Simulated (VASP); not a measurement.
Cu, 1 atom in the cell. The typed cell holds 1 atom: a = 2.372 Å, b = 2.372 Å, c = 2.372 Å, α = 109.41°, β = 109.41°, γ = 109.58°. This isn't the form of Cu at room conditions, which is fcc.

- Program: VASP 6.6.1
- Task: single point
- Functional: LDA
- Potentials or basis: VASP PAW LDA potentials, release 64 (Cu)
- Cutoff: 520 eV
- k mesh: 24 × 24 × 24
- Occupations: gaussian, width 0.15 eV
- Spin: no spin polarisation
- Dipole correction: no
- Further INCAR settings: ALGO = Normal; EDIFF = 1e-06; NBANDS = 12

Potentials or basis: VASP PAW LDA potentials, release 64 (Cu).

The run is started by

```console
$ cat potpaw_LDA.64/Cu/POTCAR > POTCAR
$ mpirun -np 1 vasp_std > vasp.out
```

Hardware: 1 thread of AMD EPYC 7R13 Processor (Zen 3), with other jobs on the host.

Estimate the wall time of this run.

Run time: 79 s on 1 thread of AMD EPYC 7R13 Processor (Zen 3) (shared host), peak memory 0.19 GiB. Counts: scf iterations 12, k points 1063.
